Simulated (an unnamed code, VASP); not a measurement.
**Two plane-wave programs on H2Pb**

INCAR

```
  PREC = Accurate
  ENCUT = 600
  EDIFF = 1E-6
  ISMEAR = 0
  SIGMA = 0.1
  LREAL = F
  LASPH = T
  NELM = 60
  ALGO = Normal
  ISIF = 3
  LWAVE = F
  LCHARG = F
  GGA = PE
  IBRION = 2
  NSW = 90
  EDIFFG = -0.0325
```

The input KPOINTS:

```
Automatic mesh
0
Gamma
  6 6 4
```

File POSCAR:

```
H2Pb
1.0
    3.5420401581      0.0000000000      0.0000000000
   -1.7710200791      3.0674967582      0.0000000000
    0.0000000000      0.0000000000      5.8485762319
Pb H
2 4
Direct
    0.3333333333      0.6666666667      0.2500000000
    0.6666666667      0.3333333333      0.7500000000
    0.3333333333      0.6666666667      0.6250000000
    0.6666666667      0.3333333333      0.3750000000
    0.6666666667      0.3333333333      0.1250000000
    0.3333333333      0.6666666667      0.8750000000
```

Input for the unnamed code:

```yaml
crystal:
  lattice:
    - [3.5420401581, 0.0, 0.0]
    - [-1.7710200791, 3.0674967582, 0.0]
    - [0.0, 0.0, 5.8485762319]
  atoms:
    - { symbol: Pb, position: [0.3333333333, 0.6666666667, 0.25] }
    - { symbol: Pb, position: [0.6666666667, 0.3333333333, 0.75] }
    - { symbol: H, position: [0.3333333333, 0.6666666667, 0.625] }
    - { symbol: H, position: [0.6666666667, 0.3333333333, 0.375] }
    - { symbol: H, position: [0.6666666667, 0.3333333333, 0.125] }
    - { symbol: H, position: [0.3333333333, 0.6666666667, 0.875] }
basis:
  ecutwfc: 420
kpoints:
  mp_grid: { grid: [6, 6, 4] }
hamiltonian:
  xc: pbe
scf:
  occupations: { method: gaussian, width: 0.1 }
output:
  forces: true
  stress: true
  eigenvalues: true
relax:
  adjacent_minimum: "off"
  f_tol: 0.0325
  max_steps: 70
  cell: { stress_tol: 0.24 }
```

Alike in both runs: task relaxation of cell and atoms; functional PBE; k mesh 6 × 6 × 4; occupations gaussian, width 0.1 eV; no spin polarisation.

|  | VASP | unnamed code |
| --- | --- | --- |
| version | VASP 6.6.1 | unnamed code |
| potentials or method | VASP PAW PBE potentials, release 64 (Pb_d, H) | scalar-relativistic, plane waves, PAW |
| plane-wave cutoff (eV) | 600 | 420 |
| valence electrons in the cell | 32 | 32 |

The unnamed code gave:

```
gap on the k mesh at the Fermi level, each at its own relaxed structure (eV)  : none
relaxed volume (Å³/atom)                                                      : 14.26
relaxed length of the cell vector where the two differ most in proportion (Å) : 8.023
```

Task: What did VASP give for the same quantities?

Result: gap on the k mesh at the Fermi level, each at its own relaxed structure (eV): none; relaxed volume (Å³/atom): 13.94; relaxed length of the cell vector where the two differ most in proportion (Å): 7.768.

A gap of «none» marks a metal or a gap that the smearing closes.

Neither program's run includes spin-orbit coupling. Noted on VASP's run: the volume moved by over 15 %.

How long it took:

- unnamed code: 14 s of wall time on 2 threads of an Intel Xeon Platinum 8581C (Emerald Rapids), started by `dft run input.yaml --threads 2 --pin off --max-ram 5120MiB --backend cpu --events-out ev --progress --plain --runs-dir out`.

Each run was timed once on a shared host, so it is rough. The unnamed code's time covers its whole relaxation, of 20 steps. The unnamed code was a development build. These times show the scale of the cost.
